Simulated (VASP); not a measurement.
# Ni (Fm-3m) in VASP: notebook

Runs on Ni. Level: PBE. Tasks: single point, relaxation of cell and atoms.

All numbers are computed with VASP 6.6.1; they aren't measurements. Logs are shortened: lines on timing, memory, paths and dates and some standing lists are left out, and cuts for length are marked.

### Step 1. The cell of the first run

The structure is cubic, space group Fm-3m (No. 225). The conventional cell has a = 3.514 Å, b = 3.514 Å, c = 3.514 Å, α = 90.00°, β = 90.00°, γ = 90.00°. Within 3.3 Å of Ni (site symmetry m-3m) lie 12 Ni at 2.49 Å.

### Step 2. Single point, PBE, non-collinear spin, zero start, spin-orbit coupling

File INCAR:

```
SYSTEM = Ni
PREC = Accurate
ENCUT = 520
EDIFF = 1E-6
ISMEAR = -1
SIGMA = 0.1
LREAL = .False.
LASPH = .True.
NELM = 150
ALGO = Normal
ISIF = 2
LWAVE = .False.
LCHARG = .False.
LNONCOLLINEAR = .True.
MAGMOM = 0 0 0
LORBIT = 11
LSORBIT = .True.
GGA_COMPAT = .False.
LORBMOM = .True.
LMAXMIX = 4
GGA = PE
NBANDS = 21
```

File KPOINTS:

```
Automatic mesh
0
Gamma
  15 15 15
  0 0 0
```

File POSCAR:

```
Ni
1.0
    0.0000000000      1.7572466595      1.7572466595
    1.7572466595      0.0000000000      1.7572466595
    1.7572466595      1.7572466595      0.0000000000
Ni
1
Direct
    0.0000000000      0.0000000000      0.0000000000
```

Potentials or basis: VASP PAW PBE potentials, release 64 (Ni).

Command:

```sh
$ cat potpaw_PBE.64/Ni/POTCAR > POTCAR
$ mpirun -np 1 vasp_ncl > vasp.out
```

OUTCAR:

```text
SYSTEM = Ni
   PREC = Accurate
   ENCUT = 520
   EDIFF = 1E-6
   ISMEAR = -1
   LREAL = .False.
   LASPH = .True.
   NELM = 150
   ISIF = 2
   LNONCOLLINEAR = .True.
   LORBIT = 11
   LSORBIT = .True.
   GGA = PE

 ion  position               nearest neighbor table
   1  0.000  0.000  0.000-

  LATTYP: Found a face centered cubic cell.
 ALAT       =     3.5144933190

  Lattice vectors:

 A1 = (   0.0000000000,   1.7572466595,   1.7572466595)
 A2 = (   1.7572466595,   0.0000000000,   1.7572466595)
 A3 = (   1.7572466595,   1.7572466595,   0.0000000000)

Analysis of symmetry for initial positions (statically):
=====================================================================
 Subroutine PRICEL returns:
 Original cell was already a primitive cell.

 Routine SETGRP: Setting up the symmetry group for a
 face centered cubic supercell.

 Subroutine GETGRP returns: Found 48 space group operations
 (whereof 48 operations were pure point group operations)
 out of a pool of 48 trial point group operations.

The static configuration has the point symmetry O_h .

Analysis of symmetry for dynamics (positions and initial velocities):
=====================================================================
 Subroutine PRICEL returns:
 Original cell was already a primitive cell.

 Routine SETGRP: Setting up the symmetry group for a
 face centered cubic supercell.

 Subroutine GETGRP returns: Found 48 space group operations
 (whereof 48 operations were pure point group operations)
 out of a pool of 48 trial point group operations.

The dynamic configuration has the point symmetry O_h .

Analysis of structural, dynamic, and magnetic symmetry:
=====================================================================
 Subroutine PRICEL returns:
 Original cell was already a primitive cell.

 Routine SETGRP: Setting up the symmetry group for a
 face centered cubic supercell.

 Subroutine GETGRP returns: Found 48 space group operations
 (whereof 48 operations were pure point group operations)
 out of a pool of 48 trial point group operations.

The overall configuration has the point symmetry O_h .

 Subroutine INISYM returns: Found 48 space group operations
 (whereof 48 operations are pure point group operations),
 and found     1 'primitive' translations

----------------------------------------------------------------------------------------

[... 149 lines left out ...]
      1       0.3669      1.00000
      2       0.3669      1.00000
      3       7.3149      1.00000
      4       7.3149      1.00000
      5       7.3149      1.00000
      6       7.3149      1.00000
[... 565 lines left out ...]
     20      34.4291      0.00000
     21      38.9846      0.00000

 [... further k-points ...]

------------------------ aborting loop because EDIFF is reached ----------------------------------------

  FORCE on cell =-STRESS in cart. coord.  units (eV):
  Direction    XX          YY          ZZ          XY          YZ          ZX
  --------------------------------------------------------------------------------------
  -------------------------------------------------------------------------------------
  Total        0.0065973      0.0065973      0.0065973      0.0000000      0.0000000      0.0000000
  in kB        0.9739764      0.9739764      0.9739764      0.0000000      0.0000000      0.0000000
  external PRESSURE =       0.9739764 kB  Pullay stress =       0.0000000 kB

 VOLUME and BASIS-vectors are now :
 -----------------------------------------------------------------------------
  energy-cutoff  :      520.00
  volume of cell :       10.85
      direct lattice vectors                 reciprocal lattice vectors
     0.000000000  1.757246660  1.757246660    -0.284536037  0.284536037  0.284536037
     1.757246660  0.000000000  1.757246660     0.284536037 -0.284536037  0.284536037
     1.757246660  1.757246660  0.000000000     0.284536037  0.284536037 -0.284536037

 POSITION                                       TOTAL-FORCE (eV/Angst)
 -----------------------------------------------------------------------------------
      0.00000      0.00000      0.00000         0.000000      0.000000      0.000000
 -----------------------------------------------------------------------------------
    total drift:                                0.000000     -0.000000      0.000000

  FREE ENERGIE OF THE ION-ELECTRON SYSTEM (eV)
  ---------------------------------------------------
  free  energy   TOTEN  =        -5.4765129487 eV

  energy  without entropy=       -5.3912833410  energy(sigma->0) =       -5.43389814

 orbital moment (x)

 # of ion     p       d       tot
 ----------------------------------------
  1        -0.000  -0.000  -0.000
 ----------------------------------------
           -0.000  -0.000  -0.000

 orbital moment (y)

 # of ion     p       d       tot
 ----------------------------------------
  1        -0.000   0.000   0.000
 ----------------------------------------
           -0.000   0.000   0.000

 orbital moment (z)

 # of ion     p       d       tot
 ----------------------------------------
  1         0.000   0.000   0.000
 ----------------------------------------
            0.000   0.000   0.000

 Spin-Orbit-Coupling matrix elements

 Ion:    1  E_soc:     -0.0210104
 l=   1
     0.0000000    -0.0004110    -0.0004110
    -0.0004110     0.0000000    -0.0004110
    -0.0004110    -0.0004110     0.0000000
 l=   2
     0.0000000    -0.0005179     0.0000000    -0.0005179    -0.0025728
    -0.0005179     0.0000000    -0.0019296    -0.0005179    -0.0006432
     0.0000000    -0.0019296     0.0000000    -0.0019296     0.0000000
    -0.0005179    -0.0005179    -0.0019296     0.0000000    -0.0006432
    -0.0025728    -0.0006432     0.0000000    -0.0006432     0.0000000
 l=   3
     0.0000000     0.0000000     0.0000000     0.0000000     0.0000000     0.0000000     0.0000000
     0.0000000     0.0000000     0.0000000     0.0000000     0.0000000     0.0000000     0.0000000
     0.0000000     0.0000000     0.0000000     0.0000000     0.0000000     0.0000000     0.0000000
     0.0000000     0.0000000     0.0000000     0.0000000     0.0000000     0.0000000     0.0000000
     0.0000000     0.0000000     0.0000000     0.0000000     0.0000000     0.0000000     0.0000000
     0.0000000     0.0000000     0.0000000     0.0000000     0.0000000     0.0000000     0.0000000
     0.0000000     0.0000000     0.0000000     0.0000000     0.0000000     0.0000000     0.0000000

 total charge

# of ion       s       p       d       tot
------------------------------------------
    1        0.495   0.496   8.325   9.316

 magnetization (x)

# of ion       s       p       d       tot
------------------------------------------
    1        0.000   0.000   0.000   0.000

 magnetization (y)

# of ion       s       p       d       tot
------------------------------------------
    1        0.000  -0.000   0.000   0.000

 magnetization (z)

# of ion       s       p       d       tot
------------------------------------------
    1       -0.000   0.000   0.000  -0.000
```

OSZICAR:

```text
N       E                     dE             d eps       ncg     rms          rms(c)
DAV:   1     0.480392649241E+02    0.48039E+02   -0.44549E+03  5456   0.135E+03
DAV:   2    -0.363410147361E+01   -0.51673E+02   -0.47439E+02  5180   0.233E+02
DAV:   3    -0.648180805274E+01   -0.28477E+01   -0.26951E+01  5653   0.618E+01
DAV:   4    -0.651931768947E+01   -0.37510E-01   -0.37465E-01  5764   0.659E+00
DAV:   5    -0.652042714304E+01   -0.11095E-02   -0.11094E-02  5702   0.108E+00    0.975E+00
DAV:   6    -0.582747378564E+01    0.69295E+00   -0.36248E+00  5933   0.572E+01    0.593E+00
DAV:   7    -0.549452667233E+01    0.33295E+00   -0.78448E-01  5902   0.235E+01    0.172E+00
DAV:   8    -0.547844792223E+01    0.16079E-01   -0.59417E-03  7426   0.153E+00    0.517E-01
DAV:   9    -0.547676715170E+01    0.16808E-02   -0.31308E-04  7123   0.267E-01    0.159E-01
DAV:  10    -0.547650747263E+01    0.25968E-03   -0.34727E-05  7671   0.118E-01    0.448E-02
DAV:  11    -0.547651342662E+01   -0.59540E-05   -0.70258E-06  5633   0.350E-02    0.101E-02
DAV:  12    -0.547651294873E+01    0.47788E-06   -0.27261E-07  4087   0.624E-03
   1 F= -.54765129E+01 E0= -.54338981E+01  d E =-.852296E-01  mag=    -0.0000     0.0000    -0.0000
```

Run time: 23 s. Hardware: 1 thread of Intel Xeon 6975P-C (Granite Rapids), shared host; peak memory 0.17 GiB.

Results:

| Property | Result |
| --- | --- |
| Free energy | -5.4765 eV |
| Pressure | 0.1 GPa |
| Net moment | 0.00 μB per cell |
| Valence electrons inside the program's atomic spheres | Ni 9.32 |

Moments on the atoms (μB; x, y, z):
```
Ni  0.00 0.00 0.00
```

### Step 3. Relaxation of cell and atoms, PBE, collinear spin, ferromagnetic start

This run uses another cell than the first one, of 10.94 Å³/atom, 1.008 times its volume.

File INCAR:

```
  PREC = Accurate
  ENCUT = 600
  EDIFF = 1E-6
  ISMEAR = -1
  SIGMA = 0.05
  LREAL = False
  LASPH = True
  NELM = 150
  ALGO = Normal
  ISIF = 3
  LWAVE = False
  LCHARG = False
  ISPIN = 2
  MAGMOM = 0.8
  LORBIT = 11
  LMAXMIX = 4
  GGA = PE
  IBRION = 2
  NSW = 80
  EDIFFG = -0.01
```

File KPOINTS:

```
Automatic mesh
0
Gamma
  15 15 15
```

File POSCAR:

```
Ni
1.0
    0.0000000000      1.7619400000      1.7619400000
    1.7619400000      0.0000000000      1.7619400000
    1.7619400000      1.7619400000      0.0000000000
Ni
1
Direct
    0.0000000000      0.0000000000      0.0000000000
```

Potentials or basis: VASP PAW PBE potentials, release 64 (Ni).

Command:

```sh
$ cat potpaw_PBE.64/Ni/POTCAR > POTCAR
$ mpirun -np 1 vasp_std > vasp.out
```

Run time: 24 s. Hardware: 1 thread of Intel Xeon 6975P-C (Granite Rapids), shared host; peak memory 0.15 GiB.

It converged, with:

```
Free energy                                           : -5.4784 eV
Relaxed volume                                        : 10.89 Å³/atom
Relaxed cell                                          : a = 2.488 Å, b = 2.488 Å, c = 2.488 Å, α = 60.00°, β = 60.00°, γ = 60.00°
Space group after relaxing (to 0.05 Å)                : Fm-3m (No. 225)
Energy gained by relaxing                             : 0.1 meV/atom
Ionic steps                                           : 3
Pressure after relaxing                               : 0.0 GPa
Net moment                                            : 0.64 μB per cell
Site moments                                          : Ni +0.66 μB
Valence electrons inside the program's atomic spheres : Ni 9.31
```

Step by step:
```csv
step,energy change (eV),largest force (eV/Å),pressure (GPa),volume (Å³)
1,0.0000,0.0000,-0.93,10.94
2,0.0000,0.0000,0.94,10.84
3,-0.0001,0.0000,0.05,10.89
```

Final structure:
```xyz
1
Lattice="0.0000 1.7593 1.7593 1.7593 0.0000 1.7593 1.7593 1.7593 0.0000" Properties=species:S:1:pos:R:3 pbc="T T T"
Ni    0.0000    0.0000    0.0000
```

Levels at points of the mesh, in eV from the Fermi level:
Spin up:
```
           k point  band 3  band 4  band 5  band 6  band 7  band 8
(0.00, 0.00, 0.00)   -2.44   -2.44   -1.27   -1.27   23.72   27.57
```
Spin down:
```csv
k point,band 1,band 2,band 3,band 4,band 5,band 6,band 7,band 8,band 9
"(0.00, 0.00, 0.00)",-9.04,-1.67,-1.67,-1.67,-0.66,-0.66,23.55,27.55,27.55
```

### Step 4. Single point, PBE

File INCAR:

```
  PREC = Accurate
  ENCUT = 520
  EDIFF = 1E-6
  ISMEAR = 0
  SIGMA = 0.01
  LREAL = F
  LASPH = T
  NELM = 100
  ALGO = Normal
  ISIF = 2
  LWAVE = F
  LCHARG = F
  GGA = PE
  NBANDS = 11
```

KPOINTS is that of step 3.

File POSCAR:

```
Ni
1.0
    0.0000000000      1.7572466680      1.7572466680
    1.7572466680      0.0000000000      1.7572466680
    1.7572466680      1.7572466680      0.0000000000
Ni
1
Direct
    0.0000000000      0.0000000000      0.0000000000
```

Command:

```sh
$ cat potpaw_PBE.64/Ni/POTCAR > POTCAR
$ mpirun -np 1 vasp_std > vasp.out
```

Wall time 27 s (1 thread of AMD EPYC 7R13, shared host); peak memory 0.1 GiB.

It converged, with:

```yaml
Free_energy: -5.4159 eV
Pressure: -0.8 GPa
Band_gap_on_the_k_mesh: zero (band 5 reaches 9.37 eV, above the bottom of band 6 at 8.43 eV)
```

Levels at points of the mesh, in eV from the Fermi level:
```tsv
k point	band 3	band 4	band 5	band 6	band 7	band 8
(0.00, 0.00, 0.00)	-1.84	-1.84	-0.73	-0.73	23.87	27.82
```

Caveat: the run has no spin polarisation. Spin polarisation is off, so any magnetic state and its effect on volume and gap are missing.

### Step 5. Single point, PBE

File INCAR:

```
  PREC = Accurate
  ENCUT = 520
  EDIFF = 1E-6
  ISMEAR = 0
  SIGMA = 0.03
  LREAL = False
  LASPH = True
  NELM = 100
  ALGO = Normal
  ISIF = 2
  LWAVE = False
  LCHARG = False
  GGA = PE
  NBANDS = 11
```

File KPOINTS:

```
regular mesh
0
Gamma
  15 15 15
```

POSCAR is that of step 4.

Command:

```sh
$ cat potpaw_PBE.64/Ni/POTCAR > POTCAR
$ mpirun -np 1 vasp_std > vasp.out
```

Wall time 27 s (1 thread of AMD EPYC 7R13, shared host); peak memory 0.1 GiB.

The run converged. Its results:

| Quantity | Value |
| --- | --- |
| Free energy | -5.4165 eV |
| Pressure | -0.8 GPa |
| Band gap on the k mesh | zero (band 5 reaches 9.37 eV, above the bottom of band 6 at 8.43 eV) |

Levels at points of the mesh, in eV from the Fermi level:
| k point | band 2 | band 3 | band 4 | band 5 | band 6 | band 7 | band 8 | band 9 |
| --- | --- | --- | --- | --- | --- | --- | --- | --- |
| (0.00, 0.00, 0.00) | -1.84 | -1.84 | -1.84 | -0.74 | -0.74 | 23.86 | 27.82 | 27.82 |

Caveat: the run has no spin polarisation. Spin polarisation is off, so any magnetic state and its effect on volume and gap are missing.

### Step 6. The runs side by side

```tsv
task	spin	cell	cutoff (eV)	smearing	gap on the mesh (eV)	pressure (GPa)	moment (μB)
single point	non-collinear, zero start, SOC	a = 2.485 Å, angles 60.0°, 1 atom	520	fermi-dirac 0.1 eV	-	0.1	0.00
relaxation of cell and atoms	collinear, ferromagnetic start	relaxed from a = 2.492 Å, angles 60.0°, 1 atom	600	fermi-dirac 0.05 eV	none	0.0	0.64
single point	off	a = 2.485 Å, angles 60.0°, 1 atom	520	gaussian 0.01 eV	none	-0.8	-
single point	off	a = 2.485 Å, angles 60.0°, 1 atom	520	gaussian 0.03 eV	none	-0.8	-
```

Alike in all rows: level PBE; potentials or basis VASP PAW PBE potentials, release 64 (Ni); k mesh 15 × 15 × 15.

Absolute energies hang on the potentials; compare differences alone.
